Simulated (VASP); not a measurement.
# V (Im-3m) in VASP: single point with r2SCAN+rVV10

Aim: the single point of V with r2SCAN+rVV10.

Everything below comes from runs of VASP 6.6.1. Logs are shortened: lines on timing, memory, paths and dates and some standing lists are left out, and cuts for length are marked.

## (1) The cell of the first run

The structure is cubic, space group Im-3m (No. 229). Conventional cell: a = 2.977 Å, b = 2.977 Å, c = 2.977 Å, α = 90.00°, β = 90.00°, γ = 90.00°. V (site symmetry m-3m) has 14 V at 2.58 to 2.98 Å within 3.4 Å.

## (2) Single point, r2SCAN+rVV10

File POSCAR:

```
V
1.0
   -1.4884534673      1.4884534673      1.4884534673
    1.4884534673     -1.4884534673      1.4884534673
    1.4884534673      1.4884534673     -1.4884534673
V
1
Direct
    0.0000000000      0.0000000000      0.0000000000
```

File INCAR.step1:

```
SYSTEM = V
ALGO = Normal
EDIFF = 1E-5
ENCUT = 550
GGA = PE
GGA_COMPAT = .False.
ISMEAR = 0
LASPH = .True.
LCHARG = .False.
LREAL = .False.
LWAVE = .True.
NBANDS = 12
NELM = 120
PREC = Accurate
SIGMA = 0.1
```

File INCAR.step2:

```
SYSTEM = V
ALGO = Normal
BPARAM = 11.95
CPARAM = 0.0093
EDIFF = 1E-6
ENCUT = 550
GGA_COMPAT = .False.
ISIF = 2
ISMEAR = 0
ISTART = 1
IVDW_NL = 2
LASPH = .True.
LCHARG = .False.
LMIXTAU = .True.
LREAL = .False.
LUSE_VDW = .True.
LWAVE = .False.
METAGGA = R2SCAN
NBANDS = 12
NELM = 120
PREC = Accurate
SIGMA = 0.1
```

File KPOINTS:

```
k-points
0
Gamma
  20 20 20
  0 0 0
```

Potentials or basis: VASP PAW PBE potentials, release 64 (V_sv).

Launch:

```bash
$ cat potpaw_PBE.64/V_sv/POTCAR > POTCAR
$ cp INCAR.step1 INCAR
$ mpirun -np 1 vasp_std > vasp.out
$ cp INCAR.step2 INCAR
$ mpirun -np 1 vasp_std > vasp.out
```

OUTCAR:

```text
SYSTEM = V
   BPARAM = 11.95
   EDIFF = 1E-6
   ENCUT = 550
   ISIF = 2
   ISMEAR = 0
   ISTART = 1
   IVDW_NL = 2
   LASPH = .True.
   LREAL = .False.
   METAGGA = R2SCAN
   NELM = 120
   PREC = Accurate

 ion  position               nearest neighbor table
   1  0.000  0.000  0.000-

  LATTYP: Found a body centered cubic cell.
 ALAT       =     2.9769069346

  Lattice vectors:

 A1 = (  -1.4884534673,   1.4884534673,   1.4884534673)
 A2 = (   1.4884534673,  -1.4884534673,   1.4884534673)
 A3 = (   1.4884534673,   1.4884534673,  -1.4884534673)

Analysis of symmetry for initial positions (statically):
=====================================================================
 Subroutine PRICEL returns:
 Original cell was already a primitive cell.

 Routine SETGRP: Setting up the symmetry group for a
 body centered cubic supercell.

 Subroutine GETGRP returns: Found 48 space group operations
 (whereof 48 operations were pure point group operations)
 out of a pool of 48 trial point group operations.

The static configuration has the point symmetry O_h .

Analysis of symmetry for dynamics (positions and initial velocities):
=====================================================================
 Subroutine PRICEL returns:
 Original cell was already a primitive cell.

 Routine SETGRP: Setting up the symmetry group for a
 body centered cubic supercell.

 Subroutine GETGRP returns: Found 48 space group operations
 (whereof 48 operations were pure point group operations)
 out of a pool of 48 trial point group operations.

The dynamic configuration has the point symmetry O_h .

 Subroutine INISYM returns: Found 48 space group operations
 (whereof 48 operations are pure point group operations),
 and found     1 'primitive' translations

----------------------------------------------------------------------------------------

                                     Primitive cell

  volume of cell :      13.1906

  direct lattice vectors                    reciprocal lattice vectors
    -1.488453467  1.488453467  1.488453467     0.000000000  0.335919134  0.335919134
     1.488453467 -1.488453467  1.488453467     0.335919134  0.000000000  0.335919134
     1.488453467  1.488453467 -1.488453467     0.335919134  0.335919134  0.000000000

  length of vectors
     2.578077030  2.578077030  2.578077030     0.475061395  0.475061395  0.475061395

  position of ions in fractional coordinates (direct lattice)
     0.000000000  0.000000000  0.000000000

  ion indices of the primitive-cell ions
   primitive index   ion index
                 1           1

----------------------------------------------------------------------------------------

 KPOINTS: k-points

Automatic generation of k-mesh.
 Grid dimensions read from file:
 generate k-points for:   20   20   20

 Generating k-lattice:

  Cartesian coordinates                     Fractional coordinates (reciprocal lattice)
     0.000000000  0.016795957  0.016795957     0.050000000  0.000000000  0.000000000
     0.016795957  0.000000000  0.016795957     0.000000000  0.050000000  0.000000000
     0.016795957  0.016795957  0.000000000     0.000000000  0.000000000  0.050000000

  Length of vectors
     0.023753070  0.023753070  0.023753070

  Shift w.r.t. Gamma in fractional coordinates (k-lattice)
     0.000000000  0.000000000  0.000000000

 Subroutine IBZKPT returns following result:
 ===========================================

 Found    256 irreducible k-points:

 Following reciprocal coordinates:
            Coordinates               Weight
  0.000000  0.000000  0.000000      1.000000
  0.050000  0.000000  0.000000     12.000000
  0.100000  0.000000  0.000000     12.000000
  0.150000  0.000000  0.000000     12.000000
  0.200000  0.000000  0.000000     12.000000
  0.250000  0.000000  0.000000     12.000000
[... 16 lines left out ...]
  0.200000  0.100000  0.000000     48.000000
  0.250000  0.100000  0.000000     48.000000
 [... further k-points ...]
   k-points           NKPTS =    256   k-points in BZ     NKDIM =    256   number of bands    NBANDS=     12
   number of dos      NEDOS =    301   number of ions     NIONS =      1
   total plane-waves  NPLWV =   8000
   dimension x,y,z NGX =    20 NGY =   20 NGZ =   20
   dimension x,y,z NGXF=    40 NGYF=   40 NGZF=   40
   ions per type =               1
   NGX,Y,Z   is equivalent  to a cutoff of  12.90, 12.90, 12.90 a.u.
   NGXF,Y,Z  is equivalent  to a cutoff of  25.79, 25.79, 25.79 a.u.
 SYSTEM =  V
   PREC   = accura    normal or accurate (medium, high low for compatibility)
   ISTART =      1    job   : 0-new  1-cont  2-samecut
   ICHARG =      0    charge: 1-file 2-atom 10-const
   ISPIN  =      1    spin polarized calculation?
   LNONCOLLINEAR =      F non collinear calculations
   LSORBIT =      F    spin-orbit coupling
   LASPH  =      T    aspherical Exc in radial PAW
   ENCUT  =  550.0 eV  40.42 Ry    6.36 a.u.   4.93  4.93  4.93*2*pi/ulx,y,z
   NELM   =    120;   NELMIN=  2; NELMDL=  0     # of ELM steps
   EDIFF  = 0.1E-05   stopping-criterion for ELM
   LREAL  =      F    real-space projection
   EDIFFG = 0.1E-04   stopping-criterion for IOM
   NSW    =      0    number of steps for IOM
   IBRION =     -1    ionic relax: 0-MD 1-quasi-New 2-CG
   NFREE  =      0    steps in history (QN), initial steepest desc. (CG)
   ISIF   =      2    stress and relaxation
   ISYM   =      2    0-nonsym 1-usesym 2-fastsym
   POTIM  = 0.5000    time-step for ionic-motion
   TEBEG  =    0.0;   TEEND  =   0.0 temperature during run
   PSTRESS=    0.0 pullay stress
   NELECT =      13.0000    total number of electrons
   NUPDOWN=      -1.0000    fix difference up-down
   EMIN   =  10.00;   EMAX   =-10.00  energy-range for DOS
   EFERMI =   0.00;   METHOD = LEGACY
   ISMEAR =     0;   SIGMA  =   0.10  broadening in eV -4-tet -1-fermi 0-gaus
   EFERMI_NEDOS =   21; number of points for ismear=-14 and -15
   IALGO  =     38    algorithm
   IMIX   =      4    mixing-type and parameters
     AMIX     =   0.40;   BMIX     =  1.00
     AMIX_MAG =   1.60;   BMIX_MAG =  1.00
  volume/ion in A,a.u.               =      13.19        89.01
  Fermi-wavevector in a.u.,A,eV,Ry     =   1.629174  3.078692 36.112672  2.654207
  Thomas-Fermi vector in A             =   2.721683
   LORBIT       =      0    0 simple, 1 ext, 2 COOP (PROOUT), +10 PAW based schemes
   METAGGA = R2SCAN    functional components
   LHFCALC =     F    Hartree Fock is set to
   AEXX    =    0.0000 exact exchange contribution
   IVDW_NL    =     2    kernel type
   BPARAM     =11.9500
   IVDW    =     0    specifies the selected vdW correction
   LEPSILON=     F    determine dielectric tensor
   LRPA    =     F    only Hartree local field effects (RPA)
 non-spin polarized calculation
 Gauss-broadening in eV      SIGMA  =   0.10
  energy-cutoff  :      550.00
  volume of cell :       13.19
 maximum number of plane-waves:       402
   NGX =  9   NGY =  9   NGZ =  9

 number of electron      12.9999994 magnetization

 Free energy of the ion-electron system (eV)
  ---------------------------------------------------
  ext. energy  EPLUGINS =         0.00000000
  ---------------------------------------------------
  free energy    TOTEN  =       -13.84738024 eV

  energy without entropy =      -13.83934783  energy(sigma->0) =      -13.84336404

 E-fermi :   9.9121     XC(G=0): -14.2182

 val. band max:        9.9085065066   @ k =  -0.1500   0.2500   0.0500
 cond. band min:       9.9153637331   @ k =  -0.3500   0.4000   0.1500
 fundamental gap:      0.0068572266
 Fermi energy:         9.9121397627

 k-point     1 :       0.0000    0.0000    0.0000
  band No.  band energies     occupation
      1     -56.3695      2.00000
      2     -28.4844      2.00000
      3     -28.4844      2.00000
      4     -28.4844      2.00000
      5       2.7924      2.00000
      6      10.4060      0.00000
      7      10.4060      0.00000
      8      10.4060      0.00000
      9      12.6419      0.00000
     10      12.6419      0.00000
     11      31.3091      0.00000
     12      31.3091      0.00000

 k-point     2 :       0.0500    0.0000    0.0000
  band No.  band energies     occupation
      1     -56.3641      2.00000
      2     -28.5101      2.00000
      3     -28.4921      2.00000
      4     -28.4846      2.00000
      5       2.9008      2.00000
      6      10.3584      0.00000
      7      10.3954      0.00000
      8      10.4826      0.00000
      9      12.5853      0.00000
     10      12.6445      0.00000
     11      31.1262      0.00000
     12      31.2985      0.00000

 k-point     3 :       0.1000    0.0000    0.0000
  band No.  band energies     occupation
      1     -56.3483      2.00000
      2     -28.5844      2.00000
      3     -28.5144      2.00000
      4     -28.4852      2.00000
      5       3.2187      2.00000
      6      10.2227      0.00001
      7      10.3512      0.00000
      8      10.7086      0.00000
      9      12.4467      0.00000
     10      12.6538      0.00000
     11      30.5774      0.00000
     12      31.2024      0.00000
[... 286 lines left out ...]
 k-point    23 :       0.2000    0.1000    0.0000
  band No.  band energies     occupation
      1     -56.2472      2.00000
      2     -29.0260      2.00000
      3     -28.6439      2.00000
      4     -28.5204      2.00000
      5       5.3537      2.00000
      6       9.4886      2.00000
      7       9.6798      1.99898
      8      12.1064      0.00000
      9      12.4344      0.00000
     10      12.9040      0.00000
     11      26.9419      0.00000
     12      28.6727      0.00000

 k-point    24 :       0.2500    0.1000    0.0000
  band No.  band energies     occupation
      1     -56.2140      2.00000
      2     -29.1608      2.00000
      3     -28.6989      2.00000
      4     -28.5232      2.00000
      5       6.0172      2.00000
      6       9.2399      2.00000
      7       9.6091      1.99998
      8      12.2061      0.00000
      9      12.9313      0.00000
     10      13.1307      0.00000
     11      25.3328      0.00000
     12      27.8700      0.00000

 [... further k-points ...]

------------------------ aborting loop because EDIFF is reached ----------------------------------------

  FORCE on cell =-STRESS in cart. coord.  units (eV):
  Direction    XX          YY          ZZ          XY          YZ          ZX
  --------------------------------------------------------------------------------------
  -------------------------------------------------------------------------------------
  Total        0.0278940      0.0278940      0.0278940      0.0000000      0.0000000      0.0000000
  in kB        3.3880903      3.3880903      3.3880903      0.0000000      0.0000000      0.0000000
  external PRESSURE =       3.3880903 kB  Pullay stress =       0.0000000 kB

 VOLUME and BASIS-vectors are now :
 -----------------------------------------------------------------------------
  energy-cutoff  :      550.00
  volume of cell :       13.19
      direct lattice vectors                 reciprocal lattice vectors
    -1.488453467  1.488453467  1.488453467     0.000000000  0.335919134  0.335919134
     1.488453467 -1.488453467  1.488453467     0.335919134  0.000000000  0.335919134
     1.488453467  1.488453467 -1.488453467     0.335919134  0.335919134  0.000000000

 POSITION                                       TOTAL-FORCE (eV/Angst)
 -----------------------------------------------------------------------------------
      0.00000      0.00000      0.00000         0.000000     -0.000000     -0.000000
 -----------------------------------------------------------------------------------
    total drift:                                0.000000     -0.000000      0.000000

  FREE ENERGIE OF THE ION-ELECTRON SYSTEM (eV)
  ---------------------------------------------------
  free  energy   TOTEN  =       -13.8473802441 eV

  energy  without entropy=      -13.8393478271  energy(sigma->0) =      -13.84336404
```

Run time: 2.2 min. Hardware: 1 thread of Intel Xeon 8481C, shared host; peak memory 0.21 GiB.

What came out:

| Quantity | Value |
| --- | --- |
| Free energy | -13.8474 eV |
| Pressure | 0.3 GPa |
| Band gap on the k mesh | zero (an odd number of electrons rules out a gap without spin polarisation) |

Caveat: the PAW data sets were made with another functional, which shifts forces and pressure a little.
